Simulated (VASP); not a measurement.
A run of VASP 6.6.1 is set up as follows.

Contents of INCAR:

```
SYSTEM = C
PREC = Accurate ; ENCUT = 600
EDIFF = 1E-7 ; ISMEAR = -1
SIGMA = 0.05 ; LREAL = .False.
LASPH = .True. ; NELM = 120
ALGO = Normal ; ISIF = 4
LWAVE = .False. ; LCHARG = .False.
IBRION = 2 ; NSW = 50
EDIFFG = -0.005 ; GGA_COMPAT = .False.
NELMIN = 4
```

KPOINTS

```
Automatic mesh
0
Gamma
  23 23 12
  0 0 0
```

File POSCAR:

```
C
1.0
    2.0107741986      0.0000000000      0.0000000000
   -1.0053870993      1.7413815372      0.0000000000
    0.0000000000      0.0000000000      1.8220902748
C
2
Direct
    0.3333333333      0.6666666667      0.2500000000
    0.6666666667      0.3333333333      0.7500000000
```

Potentials or basis: VASP PAW LDA potentials, release 64 (C).

Command:

```console
$ cat potpaw_LDA.64/C/POTCAR > POTCAR
$ mpirun -np 1 vasp_std > vasp.out
```

(1) Estimate the band gap on the k mesh.

Results:

(1) zero (bands 4 and 5 overlap by 11.49 eV).

Cost: the LDA cell relaxation behind this (2 atoms in its input) took 48 s (wall time) on one MPI rank of Intel Xeon 8481C. The host was shared, so the time is rough.
